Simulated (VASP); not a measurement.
Input of a VASP 6.6.1 run:

The input INCAR:

```
SYSTEM = Hf
  PREC = Accurate
  ENCUT = 500
  EDIFF = 1E-6
  ISMEAR = 1
  SIGMA = 0.05
  LREAL = .False.
  LASPH = .True.
  NELM = 120
  ALGO = Normal
  ISIF = 2
  LWAVE = .False.
  LCHARG = .False.
  GGA = PE
  NBANDS = 17
  GGA_COMPAT = .False.
```

KPOINTS

```
regular mesh
0
Gamma
  6 6 6
  0 0 0
```

Contents of POSCAR:

```
Hf
1.0
    3.5407336249      0.0000000000      0.0000000000
    0.0000000000      3.5407336249      0.0000000000
    0.0000000000      0.0000000000      3.5407336249
Hf
2
Direct
    0.0000000000      0.0000000000      0.0000000000
    0.5000000000      0.5000000000      0.5000000000
```

Potentials or basis: VASP PAW PBE potentials, release 64 (Hf_pv).

The run is started by

```sh
$ cat potpaw_PBE.64/Hf_pv/POTCAR > POTCAR
$ mpirun -np 1 vasp_std > vasp.out
```

(1) What does it give for the pressure?

(2) What does it give for the band gap on the k mesh?

Answers

(1) -0.4 GPa.

(2) zero (bands 10 and 11 overlap by 2.18 eV).

Caveat: spin-orbit coupling is left out, which moves the levels of the heavy elements.

The PBE single point behind this (2 atoms in its input) took 16 s on one MPI rank of Intel Xeon 8481C. The host was shared with other jobs.
